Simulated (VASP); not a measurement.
Write the native input for VASP 6.6.1 that does the following.

- Task: single point
- Functional: PBE
- Potentials or basis: VASP PAW PBE potentials, release 64 (Na_pv, La, Mn_pv, Mo_sv, O)
- Cutoff: 520 eV
- k mesh: 6 × 6 × 6
- Occupations: fermi-dirac, width 0.05 eV
- Spin: collinear spin, ferromagnetic start
- Starting moments: [0.0, 0.0, 4.0, 1.0, 0.0, 0.0, 0.0, 0.0, 0.0, 0.0] μB
- Dipole correction: no
- Further INCAR settings: ALGO = Normal; EDIFF = 1e-06; NBANDS = 56

The structure of NaLaMnMoO6 lies in POSCAR:

```
NaLaMnMoO6
1.0
    0.0000000000      3.8881708117      3.8881708117
    3.8881708117      0.0000000000      3.8881708117
    3.8881708117      3.8881708117      0.0000000000
Na La Mn Mo O
1 1 1 1 6
Direct
    0.2500000000      0.2500000000      0.2500000000
    0.7500000000      0.7500000000      0.7500000000
    0.5000000000      0.5000000000      0.5000000000
    0.0000000000      0.0000000000      0.0000000000
    0.7466200000      0.2533800000      0.2533800000
    0.2533800000      0.2533800000      0.7466200000
    0.2533800000      0.7466200000      0.2533800000
    0.7466200000      0.2533800000      0.7466200000
    0.7466200000      0.7466200000      0.2533800000
    0.2533800000      0.7466200000      0.7466200000
```

These files were run (other wordings do the same):

INCAR

```
SYSTEM = NaLaMnMoO6
  PREC = Accurate
  ENCUT = 520
  EDIFF = 1E-6
  ISMEAR = -1
  SIGMA = 0.05
  LREAL = .FALSE.
  LASPH = .TRUE.
  NELM = 150
  ALGO = Normal
  ISIF = 2
  LWAVE = .FALSE.
  LCHARG = .FALSE.
  ISPIN = 2
  MAGMOM = 0 0 4 1 0 0 0 0 0 0
  LORBIT = 11
  LMAXMIX = 6
  GGA = PE
  NBANDS = 56
```

KPOINTS

```
Automatic mesh
0
G
  6 6 6
  0 0 0
```

Potentials or basis: VASP PAW PBE potentials, release 64 (Na_pv, La, Mn_pv, Mo_sv, O).

Run with:

```sh
$ cat potpaw_PBE.64/Na_pv/POTCAR potpaw_PBE.64/La/POTCAR potpaw_PBE.64/Mn_pv/POTCAR potpaw_PBE.64/Mo_sv/POTCAR potpaw_PBE.64/O/POTCAR > POTCAR
$ mpirun -np 1 vasp_std > vasp.out
```

It gave:

* Pressure: -3.2 GPa
* Largest force: 0.126 eV/Å
* Net moment: -1.21 μB per cell
* Site moments: Na -0.00; La +0.03; Mn -2.02; Mo +0.80; O -0.01 μB
* Valence electrons inside the program's atomic spheres: Na 6.01; La 8.37; Mn 11.73; Mo 12.34; O 5.03

Caveat: the cell stands under tension; a cell with one magnetic atom can't hold antiferromagnetic order, which such compounds often take.

Wall time 4.5 min on 1 thread of Intel(R) Xeon(R) 6975P-C (Granite Rapids), with other jobs on the host, peak memory 0.43 GiB.
